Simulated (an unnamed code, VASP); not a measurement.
## One calculation of MgO, two programs

```
Mg O
1.0
     3.28877    0.00008    0.00002
    -1.64432    2.84816    0.00002
     0.00002    0.00005    5.03292
Mg O
2 2
Direct
  0.33333 0.66667 0.00487
  0.66666 0.33333 0.50486
  0.33332 0.66667 0.39974
  0.66668 0.33333 0.89974
```

Change from the starting cell: all atoms moved at random, sigma 0.1 Å a component; relaxed back.

Alike in both runs: functional r2SCAN; k mesh 6 × 6 × 4; occupations gaussian, width 0.05 eV; no spin polarisation.

The unnamed code relaxed the structure, and its values are those at the end. VASP's run is a single point on that final structure, the one shown.

|  | VASP | unnamed code |
| --- | --- | --- |
| version | VASP 6.6.1 | unnamed code |
| potentials or method | VASP PAW PBE potentials, release 64 (Mg, O) | scalar-relativistic, plane waves, PAW |
| plane-wave cutoff (eV) | 520 | 500 |
| valence electrons in the cell | 16 | 32 |

VASP gave:

* gap on the k mesh at the Fermi level (eV): 4.21
* least direct gap on the mesh (eV): 4.21
* pressure (GPa): -0.6

**Question.** Which values does the unnamed code return?

**Answer.** gap on the k mesh at the Fermi level (eV): 4.22; least direct gap on the mesh (eV): 4.22; pressure (GPa): 0.0.

VASP's potentials were made for PBE, not for r2SCAN. VASP's potentials hold 16 valence electrons a cell and the unnamed code's 32, so a difference there can come from the potentials and not from the codes.

Cost of the runs:

|  | unnamed code | VASP |
| --- | --- | --- |
| wall time | 65 s | not given |
| run on | 1 thread | 1 core |
| processor | AMD EPYC 7R43 (Zen 3) | Intel Xeon 6975P-C (Granite Rapids) |
| launch command | `dft run input.yaml --threads 1 --pin off --max-ram 2560MiB --backend cpu --events-out ev --progress --plain --runs-dir out` | `mpirun -np 1 vasp_std > vasp.out` |

Each run was timed once on a host shared with other jobs, which can slow it. The unnamed code's time covers its whole relaxation, of 6 steps. The unnamed code was a development build.
